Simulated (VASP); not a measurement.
# Fe (Fmmm) in VASP: settings compared

Aim: see how the results for Fe move with the level of theory and the settings. Levels: r2SCAN50, PBE. Tasks: single point.

Everything below comes from runs of VASP 6.6.1. Logs are shortened: lines on timing, memory, paths and dates and some standing lists are left out, and cuts for length are marked.

**1. The cell of the first run**

The structure is orthorhombic, space group Fmmm (No. 69). The conventional cell has a = 2.997 Å, b = 3.883 Å, c = 3.930 Å, α = 90.00°, β = 90.00°, γ = 90.00°. Fe (site symmetry mmm) has 14 Fe at 2.45 to 3.00 Å within 3.2 Å.

**2. Single point, r2SCAN50, collinear spin, ferromagnetic start**

File POSCAR:

```
Fe
1.0
    0.0000000000      1.9417396906      1.9651051623
    1.4984397099      0.0000000000      1.9651051623
    1.4984397099      1.9417396906      0.0000000000
Fe
1
Direct
    0.0000000000      0.0000000000      0.0000000000
```

File INCAR.step1:

```
PREC = Accurate
ENCUT = 500
EDIFF = 1E-5
ISMEAR = -1
SIGMA = 0.05
LREAL = False
LASPH = True
NELM = 200
ALGO = Normal
ISIF = 2
LWAVE = True
LCHARG = False
ISPIN = 2
MAGMOM = 3
LORBIT = 11
LMAXMIX = 4
NBANDS = 14
GGA = PE
GGA_COMPAT = False
KPAR = 8
```

File INCAR.step2:

```
PREC = Accurate
ENCUT = 500
EDIFF = 1E-6
ISMEAR = -1
SIGMA = 0.05
LREAL = False
LASPH = True
NELM = 200
ALGO = Normal
ISIF = 2
LWAVE = False
LCHARG = False
ISPIN = 2
MAGMOM = 3
LORBIT = 11
LMAXMIX = 4
METAGGA = R2SCAN
LHFCALC = True
AEXX = 0.5
LMIXTAU = True
PRECFOCK = Normal
NBANDS = 14
ISTART = 1
GGA_COMPAT = False
KPAR = 8
```

File KPOINTS:

```
regular mesh
0
Gamma
  7 7 7
```

Potentials or basis: VASP PAW PBE potentials, release 64 (Fe).

The run is started by

```console
$ cat potpaw_PBE.64/Fe/POTCAR > POTCAR
$ cp INCAR.step1 INCAR
$ mpirun -np 8 vasp_std > vasp.out
$ cp INCAR.step2 INCAR
$ mpirun -np 8 vasp_std > vasp.out
```

OUTCAR:

```text
PREC = Accurate
   ENCUT = 500
   EDIFF = 1E-6
   ISMEAR = -1
   LREAL = False
   LASPH = True
   NELM = 200
   ISIF = 2
   ISPIN = 2
   LORBIT = 11
   METAGGA = R2SCAN
   LHFCALC = True
   AEXX = 0.5
   PRECFOCK = Normal
   ISTART = 1

 ion  position               nearest neighbor table
   1  0.000  0.000  0.000-

  LATTYP: Found a face centered orthorhombic cell.
 ALAT       =     2.9968794198
 B/A-ratio  =     1.2958410524
 C/A-ratio  =     1.3114342535

  Lattice vectors:

 A1 = (   0.0000000000,   1.9417396906,   1.9651051623)
 A2 = (   1.4984397099,   0.0000000000,   1.9651051623)
 A3 = (   1.4984397099,   1.9417396906,   0.0000000000)

Analysis of symmetry for initial positions (statically):
=====================================================================
 Subroutine PRICEL returns:
 Original cell was already a primitive cell.

 Routine SETGRP: Setting up the symmetry group for a
 face centered orthorhombic supercell.

 Subroutine GETGRP returns: Found  8 space group operations
 (whereof  8 operations were pure point group operations)
 out of a pool of  8 trial point group operations.

The static configuration has the point symmetry D_2h.

Analysis of symmetry for dynamics (positions and initial velocities):
=====================================================================
 Subroutine PRICEL returns:
 Original cell was already a primitive cell.

 Routine SETGRP: Setting up the symmetry group for a
 face centered orthorhombic supercell.

 Subroutine GETGRP returns: Found  8 space group operations
 (whereof  8 operations were pure point group operations)
 out of a pool of  8 trial point group operations.

The dynamic configuration has the point symmetry D_2h.

Analysis of structural, dynamic, and magnetic symmetry:
=====================================================================
 Subroutine PRICEL returns:
 Original cell was already a primitive cell.

 Routine SETGRP: Setting up the symmetry group for a
 face centered orthorhombic supercell.

 Subroutine GETGRP returns: Found  8 space group operations
 (whereof  8 operations were pure point group operations)
 out of a pool of  8 trial point group operations.

The overall configuration has the point symmetry D_2h.

 Subroutine INISYM returns: Found  8 space group operations
 (whereof  8 operations are pure point group operations),
 and found     1 'primitive' translations

----------------------------------------------------------------------------------------

                                     Primitive cell

  volume of cell :      11.4353

  direct lattice vectors                    reciprocal lattice vectors
     0.000000000  1.941739691  1.965105162    -0.333680426  0.257501045  0.254439309
     1.498439710  0.000000000  1.965105162     0.333680426 -0.257501045  0.254439309
     1.498439710  1.941739691  0.000000000     0.333680426  0.257501045 -0.254439309

  length of vectors
     2.762605894  2.471226388  2.452687218     0.492329947  0.492329947  0.492329947

  position of ions in fractional coordinates (direct lattice)
     0.000000000  0.000000000  0.000000000

  ion indices of the primitive-cell ions
   primitive index   ion index
                 1           1

----------------------------------------------------------------------------------------

 KPOINTS: regular mesh

Automatic generation of k-mesh.
 Grid dimensions read from file:
 generate k-points for:    7    7    7

 Generating k-lattice:

  Cartesian coordinates                     Fractional coordinates (reciprocal lattice)
    -0.047668632  0.036785864  0.036348473     0.142857143  0.000000000  0.000000000
     0.047668632 -0.036785864  0.036348473     0.000000000  0.142857143  0.000000000
     0.047668632  0.036785864 -0.036348473    -0.000000000 -0.000000000  0.142857143

  Length of vectors
     0.070332850  0.070332850  0.070332850

  Shift w.r.t. Gamma in fractional coordinates (k-lattice)
     0.000000000  0.000000000  0.000000000

 Subroutine IBZKPT returns following result:
 ===========================================

 Found     64 irreducible k-points:

[... 33 lines left out ...]
   NGX,Y,Z   is equivalent  to a cutoff of  12.04, 12.11, 12.20 a.u.
   NGXF,Y,Z  is equivalent  to a cutoff of  24.07, 24.22, 24.40 a.u.
 SYSTEM =  unknown system
   PREC   = accura    normal or accurate (medium, high low for compatibility)
   ISTART =      1    job   : 0-new  1-cont  2-samecut
   ICHARG =      0    charge: 1-file 2-atom 10-const
   ISPIN  =      2    spin polarized calculation?
   LNONCOLLINEAR =      F non collinear calculations
   LSORBIT =      F    spin-orbit coupling
   LASPH  =      T    aspherical Exc in radial PAW
   ENCUT  =  500.0 eV  36.75 Ry    6.06 a.u.   5.04  4.51  4.47*2*pi/ulx,y,z
   NELM   =    200;   NELMIN=  2; NELMDL=  0     # of ELM steps
   EDIFF  = 0.1E-05   stopping-criterion for ELM
   LREAL  =      F    real-space projection
   EDIFFG = 0.1E-04   stopping-criterion for IOM
   NSW    =      0    number of steps for IOM
   IBRION =     -1    ionic relax: 0-MD 1-quasi-New 2-CG
   NFREE  =      0    steps in history (QN), initial steepest desc. (CG)
   ISIF   =      2    stress and relaxation
   ISYM   =      3    0-nonsym 1-usesym 2-fastsym
   POTIM  = 0.5000    time-step for ionic-motion
   TEBEG  =    0.0;   TEEND  =   0.0 temperature during run
   PSTRESS=    0.0 pullay stress
   NELECT =       8.0000    total number of electrons
   NUPDOWN=      -1.0000    fix difference up-down
   EMIN   =  10.00;   EMAX   =-10.00  energy-range for DOS
   EFERMI =   0.00;   METHOD = LEGACY
   ISMEAR =    -1;   SIGMA  =   0.05  broadening in eV -4-tet -1-fermi 0-gaus
   EFERMI_NEDOS =   21; number of points for ismear=-14 and -15
   IALGO  =     38    algorithm
   IMIX   =      1    mixing-type and parameters
     AMIX     =   0.40;   BMIX     =  1.00
     AMIX_MAG =   1.60;   BMIX_MAG =  1.00
  volume/ion in A,a.u.               =      11.44        77.17
  Fermi-wavevector in a.u.,A,eV,Ry     =   1.453303  2.746344 28.736719  2.112089
  Thomas-Fermi vector in A             =   2.570585
   LORBIT       =     11    0 simple, 1 ext, 2 COOP (PROOUT), +10 PAW based schemes
   METAGGA = R2SCAN    functional components
   LHFCALC =     T    Hartree Fock is set to
   PRECFOCK=normal    Normal, Fast or Accurate (Low or Medium for compatibility)
   ENCUT4O =  -1.0   cutoff for four orbital integrals eV
   NKREDX  =     1    reduce k-point grid by
   NKREDY  =     1    reduce k-point grid by
   NKREDZ  =     1    reduce k-point grid by
   AEXX    =    0.5000 exact exchange contribution
   HFSCREEN=    0.0000 screening length (either q_TF or 0.3 A-1)
   HFSCREENC=   0.0000 screening length for correlation (either q_TF or 0.3 A-1)
   ENCUTFOCK=  -1.0 apply spherical cutoff to Coloumb kernel
   IVDW    =     0    specifies the selected vdW correction
   LEPSILON=     F    determine dielectric tensor
   LRPA    =     F    only Hartree local field effects (RPA)
 spin polarized calculation
  energy-cutoff  :      500.00
  volume of cell :       11.44
 maximum number of plane-waves:       301
  NGX = 16; NGY = 14; NGZ = 14

 number of electron       7.9999999 magnetization       2.9502850

 Free energy of the ion-electron system (eV)
  ---------------------------------------------------
  ext. energy  EPLUGINS =         0.00000000
  ---------------------------------------------------
  free energy    TOTEN  =       -21.12447570 eV

  energy without entropy =      -21.12381908  energy(sigma->0) =      -21.12414739

 E-fermi :   6.4598     XC(G=0):  -7.7741

 val. band max:        5.9516658560   @ k =  -0.2857   0.0000   0.1429
 cond. band min:       6.5147104587   @ k =  -0.2857   0.1429   0.1429
 fundamental gap:      0.5630446026
 Fermi energy:         6.4597937865

 spin component 1

 k-point     1 :       0.0000    0.0000    0.0000
  band No.  band energies     occupation
      1      -5.7047      1.00000
      2      -3.0999      1.00000
      3      -2.8047      1.00000
      4      -2.6840      1.00000
      5      -1.9443      1.00000
      6      -1.4708      1.00000
      7      33.2633      0.00000
      8      34.6501      0.00000
      9      35.0179      0.00000
     10      38.9271      0.00000
     11      40.1547      0.00000
     12      40.7030      0.00000
     13      40.9446      0.00000
     14      41.1932      0.00000
[... 379 lines left out ...]
      3      -2.7795      1.00000
      4      -2.3037      1.00000
      5      -2.2208      1.00000
      6      -1.0396      1.00000
      7      28.8561      0.00000
      8      29.6867      0.00000
      9      32.5025      0.00000
     10      33.5105      0.00000
     11      38.5580      0.00000
     12      39.8782      0.00000
     13      41.5471      0.00000
     14      47.2548      0.00000

 [... further k-points ...]

 spin component 2

 k-point     1 :       0.0000    0.0000    0.0000
  band No.  band energies     occupation
      1      -7.3919      1.00000
      2       4.2501      1.00000
      3       9.7731      0.00000
      4      10.6207      0.00000
      5      12.4522      0.00000
      6      13.8248      0.00000
      7      32.1687      0.00000
      8      33.9600      0.00000
      9      34.4363      0.00000
     10      40.1689      0.00000
     11      40.6247      0.00000
     12      42.5139      0.00000
     13      43.0739      0.00000
     14      43.3420      0.00000
[... 379 lines left out ...]
      3       9.7734      0.00000
      4      10.0599      0.00000
      5      11.4763      0.00000
      6      13.6517      0.00000
      7      29.7888      0.00000
      8      30.9292      0.00000
      9      33.6927      0.00000
     10      34.0445      0.00000
     11      38.9169      0.00000
     12      40.8606      0.00000
     13      43.5680      0.00000
     14      49.0216      0.00000

 [... further k-points ...]

------------------------ aborting loop because EDIFF is reached ----------------------------------------

  FORCE on cell =-STRESS in cart. coord.  units (eV):
  Direction    XX          YY          ZZ          XY          YZ          ZX
  --------------------------------------------------------------------------------------
  -------------------------------------------------------------------------------------
  Total        1.6733282      0.9917060      2.4131655      0.0000000      0.0000000      0.0000000
  in kB      234.4475172    138.9464489    338.1050135      0.0000000      0.0000000      0.0000000
  external PRESSURE =     237.1663265 kB  Pullay stress =       0.0000000 kB

 VOLUME and BASIS-vectors are now :
 -----------------------------------------------------------------------------
  energy-cutoff  :      500.00
  volume of cell :       11.44
      direct lattice vectors                 reciprocal lattice vectors
     0.000000000  1.941739691  1.965105162    -0.333680426  0.257501045  0.254439309
     1.498439710  0.000000000  1.965105162     0.333680426 -0.257501045  0.254439309
     1.498439710  1.941739691  0.000000000     0.333680426  0.257501045 -0.254439309

 POSITION                                       TOTAL-FORCE (eV/Angst)
 -----------------------------------------------------------------------------------
      0.00000      0.00000      0.00000         0.000000      0.000000      0.000000
 -----------------------------------------------------------------------------------
    total drift:                               -0.000002     -0.000000      0.000000

  FREE ENERGIE OF THE ION-ELECTRON SYSTEM (eV)
  ---------------------------------------------------
  free  energy   TOTEN  =       -21.1244757002 eV

  energy  without entropy=      -21.1238190808  energy(sigma->0) =      -21.12414739

 total charge

# of ion       s       p       d       tot
------------------------------------------
    1        0.530   0.641   6.149   7.319

 magnetization (x)

# of ion       s       p       d       tot
------------------------------------------
    1       -0.040  -0.220   3.283   3.023
```

It took 16 min on 8 MPI ranks of Intel Xeon Platinum 8488C (Sapphire Rapids), shared host; peak memory 0.14 GiB.

Results:

* Free energy: -21.1245 eV
* Pressure: 23.7 GPa
* Net moment: 2.95 μB per cell
* Site moments: Fe +3.02 μB
* Valence electrons inside the program's atomic spheres: Fe 7.32

Stress tensor (GPa, compression positive):
```
23.44  0.00  0.00
 0.00 13.89  0.00
 0.00  0.00 33.81
```

Levels at points of the mesh, in eV from the Fermi level:
Spin up:
```tsv
k point	band 1	band 2	band 3	band 4	band 5	band 6	band 7	band 8	band 9	band 10
(0.00, 0.00, 0.00)	-12.16	-9.56	-9.26	-9.14	-8.40	-7.93	26.80	28.19	28.56	32.47
```
Spin down:
| k point | band 1 | band 2 | band 3 | band 4 | band 5 | band 6 |
| --- | --- | --- | --- | --- | --- | --- |
| (0.00, 0.00, 0.00) | -13.85 | -2.21 | 3.31 | 4.16 | 5.99 | 7.37 |

Caveat: the k points lie up to 0.44 Å⁻¹ apart; the PAW data sets were made with another functional, which shifts forces and pressure a little.

**3. Single point, PBE, collinear spin, ferromagnetic start**

File INCAR:

```
PREC = Accurate
ENCUT = 690
EDIFF = 1E-6
ISMEAR = 0
SIGMA = 0.011
LREAL = False
LASPH = True
NELM = 200
ALGO = Normal
ISIF = 2
LWAVE = False
LCHARG = True
ISPIN = 2
MAGMOM = 3
LORBIT = 11
LMAXMIX = 4
GGA = PE
LELF = True
LVHAR = True
NBANDS = 18
GGA_COMPAT = False
```

File KPOINTS:

```
regular mesh
0
Gamma
  13 13 13
```

POSCAR is that of step 2.

Potentials or basis: VASP PAW PBE potentials, release 64 (Fe_sv).

The run is started by

```console
$ cat potpaw_PBE.64/Fe_sv/POTCAR > POTCAR
$ mpirun -np 1 vasp_std > vasp.out
```

It took 5.6 min on 1 thread of AMD EPYC 7R43 (Zen 3), shared host; peak memory 0.22 GiB.

It converged, with:

```yaml
Free_energy: -8.3372 eV
Pressure: -2.9 GPa
Net_moment: 2.17 μB per cell
Site_moments: Fe +2.18 μB
Valence_electrons_inside_the_program's_atomic_spheres: Fe 13.74
```

Stress tensor (GPa, compression positive):
```
-8.43  0.00  0.00
 0.00  0.19  0.00
 0.00  0.00 -0.59
```

Levels at points of the mesh, in eV from the Fermi level:
Spin up:
```csv
k point,band 6,band 7,band 8,band 9,band 10,band 11,band 12,band 13
"(0.00, 0.00, 0.00)",-2.45,-2.36,-2.03,-1.34,-0.96,23.29,24.78,25.03
```
Spin down:
| k point | band 4 | band 5 | band 6 | band 7 | band 8 | band 9 | band 10 | band 11 |
| --- | --- | --- | --- | --- | --- | --- | --- | --- |
| (0.00, 0.00, 0.00) | -51.32 | -8.34 | -0.66 | -0.50 | 0.00 | 1.29 | 1.90 | 23.02 |

Caveat: the stress differs along the axes, from -8 to 0 GPa.
